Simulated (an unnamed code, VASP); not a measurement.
Two plane-wave programs on Li2O

INCAR

```
SYSTEM = Li2O
PREC     = Accurate       ! precision mode
ENCUT    = 750            ! plane-wave cutoff, eV
EDIFF    = 1E-7           ! SCF threshold, eV
ISMEAR   = 0              ! smearing method
SIGMA    = 0.02           ! smearing width, eV
LREAL    = .FALSE.        ! projectors in reciprocal space
LASPH    = .TRUE.         ! aspherical terms in the spheres
NELM     = 120            ! most SCF steps
ALGO     = Normal         ! electronic algorithm
ISIF     = 3              ! what is computed and relaxed
LWAVE    = .FALSE.        ! write WAVECAR
LCHARG   = .FALSE.        ! write CHGCAR
GGA      = CA             ! functional
IBRION   = 2              ! ionic algorithm
NSW      = 100            ! ionic steps
EDIFFG   = -0.002         ! ionic threshold
GGA_COMPAT= .FALSE.      
NELMIN   = 4
```

File KPOINTS:

```
Automatic mesh
0
G
  8 8 8
  0 0 0
```

File POSCAR:

```
Li2O
1.0
    0.0000000000      2.3135000000      2.3135000000
    2.3135000000      0.0000000000      2.3135000000
    2.3135000000      2.3135000000      0.0000000000
Li O
2 1
Direct
    0.2500000000      0.2500000000      0.2500000000
    0.7500000000      0.7500000000      0.7500000000
    0.0000000000      0.0000000000      0.0000000000
```

Input for the unnamed code:

```yaml
crystal:
  lattice:
    - [0.0, 2.3135, 2.3135]
    - [2.3135, 0.0, 2.3135]
    - [2.3135, 2.3135, 0.0]
  atoms:
    - { symbol: Li, position: [0.25, 0.25, 0.25] }
    - { symbol: Li, position: [0.75, 0.75, 0.75] }
    - { symbol: O, position: [0.0, 0.0, 0.0] }
basis:
  ecutwfc: 420
kpoints:
  mp_grid: { grid: [8, 8, 8] }
hamiltonian:
  xc: lda
  pseudopotentials: { kind: paw, paw: { folder: soft_1 } }
scf:
  occupations: { method: gaussian, width: 0.02 }
output:
  forces: true
  stress: true
  eigenvalues: true
relax:
  adjacent_minimum: "off"
  f_tol: 0.002
  max_steps: 80
  cell: { stress_tol: 0.02 }
```

Alike in both runs: task relaxation of cell and atoms; functional LDA; k mesh 8 × 8 × 8; occupations gaussian, width 0.02 eV; no spin polarisation.

|  | VASP | unnamed code |
| --- | --- | --- |
| version | VASP 6.6.1 | unnamed code |
| potentials or method | VASP PAW LDA potentials, release 64 (Li_sv, O), cutoff 750 eV | scalar-relativistic, plane waves, PAW |
| valence electrons in the cell | 12 | 12 |

The unnamed code gave:

```
gap on the k mesh at the Fermi level, each at its own relaxed structure (eV) : 4.96
relaxed volume (Å³/atom)                                                     : 7.55
relaxed cell length with the largest relative difference (Å)                 : 3.176
```

**Question.** Estimate VASP's values.

**Answer.** gap on the k mesh at the Fermi level, each at its own relaxed structure (eV): 4.95; relaxed volume (Å³/atom): 7.55; relaxed cell length with the largest relative difference (Å): 3.176.

LDA's correlation is that of Perdew and Zunger in VASP and of Perdew and Wang (1992) in the unnamed code.

Time and hardware:

- unnamed code: 4.2 s of wall time on 2 threads of an Intel Xeon Platinum 8375C (Ice Lake), started by `dft run input.yaml --threads 2 --pin off --max-ram 5120MiB --backend cpu --events-out ev --progress --plain --runs-dir out`.

Each time is that of a single run on a shared host, so it is rough. The unnamed code's time covers its whole relaxation, of 8 steps. The unnamed code was a development build. These times show the scale of the cost.
